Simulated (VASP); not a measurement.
Set up this calculation in VASP 6.6.1, as the native input.

| Item | Value |
| --- | --- |
| Task | single point |
| Functional | PBEsol |
| Dispersion | D4 |
| Potentials or basis | VASP PAW PBE potentials, release 64 (Hg, Te) |
| Cutoff | 500 eV |
| k mesh | 4 × 4 × 2 |
| Occupations | gaussian, width 0.01 eV |
| Spin | no spin polarisation |
| Dipole correction | no |
| Further INCAR settings | ALGO = Normal; EDIFF = 1e-06; NBANDS = 36 |

The structure of HgTe lies in POSCAR:

```
HgTe
1.0
    4.5278269800      0.0000000000      0.0000000000
   -2.2639134900      3.9212126306      0.0000000000
    0.0000000000      0.0000000000     10.1374771550
Hg Te
3 3
Direct
    0.3161420000      0.3161420000      0.0000000000
    0.0000000000      0.6838580000      0.6666666667
    0.6838580000      0.0000000000      0.3333333333
    0.4855710000      0.4855710000      0.5000000000
    0.0000000000      0.5144290000      0.1666666667
    0.5144290000      0.0000000000      0.8333333333
```

These files were run (other wordings do the same):

INCAR

```
  PREC = Accurate
  ENCUT = 500
  EDIFF = 1E-6
  ISMEAR = 0
  SIGMA = 0.01
  LREAL = F
  LASPH = T
  NELM = 120
  ALGO = Normal
  ISIF = 2
  LWAVE = F
  LCHARG = T
  GGA = PS
  IVDW = 13
  LELF = T
  LVHAR = T
  NBANDS = 36
  GGA_COMPAT = F
```

KPOINTS

```
Automatic mesh
0
Gamma
  4 4 2
```

Potentials or basis: VASP PAW PBE potentials, release 64 (Hg, Te).

Command:

```bash
$ cat potpaw_PBE.64/Hg/POTCAR potpaw_PBE.64/Te/POTCAR > POTCAR
$ mpirun -np 1 vasp_std > vasp.out
```

Results of the run:

| Item | Value |
| --- | --- |
| Pressure | 1.3 GPa |
| Largest force | 0.641 eV/Å |
| Band gap on the k mesh | 0.59 eV (least direct gap 0.92 eV) |
| Dispersion energy per atom | -0.254 eV |

Caveat: the PAW data sets were made with another functional, which shifts forces and pressure a little; spin-orbit coupling is left out, which moves the levels of the heavy elements.

It took 76 s on 1 thread of Intel Xeon 8481C (shared host), peak memory 0.31 GiB.
